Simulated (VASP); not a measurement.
Hf4F, 5 atoms in the cell. The cell holds a slab with vacuum, 5 atoms: a = 3.205 Å, b = 3.205 Å, c = 24.528 Å, α = 90.00°, β = 90.00°, γ = 120.00°. 

```yaml
Program: VASP 6.6.1
Task: single point
Functional: PBE
Potentials_or_basis: VASP PAW PBE potentials, release 64 (Hf_pv, F)
Cutoff: 640 eV
k_mesh: 9 × 9 × 1
Occupations: gaussian, width 0.1 eV
Spin: no spin polarisation
Dipole_correction: yes
Second_try: not_converged
Further_INCAR_settings: ALGO = Normal; EDIFF = 1e-06; NBANDS = 32; AMIX = 0.1; BMIX = 0.0001; NELMDL = -8
```

Potentials or basis: VASP PAW PBE potentials, release 64 (Hf_pv, F).

The run is started by

```console
$ cat potpaw_PBE.64/Hf_pv/POTCAR potpaw_PBE.64/F/POTCAR > POTCAR
$ mpirun -np 4 vasp_std > vasp.out
```

Hardware: 4 MPI ranks on AMD EPYC 7R43 64-Core Processor (Zen 3), with other jobs on the host.

Estimate the wall time of this run.

It took 22 min on 4 MPI ranks on AMD EPYC 7R43 64-Core Processor (Zen 3), with other jobs on the host, peak memory 0.46 GiB a rank. Counts: scf iterations 104, k points 25.
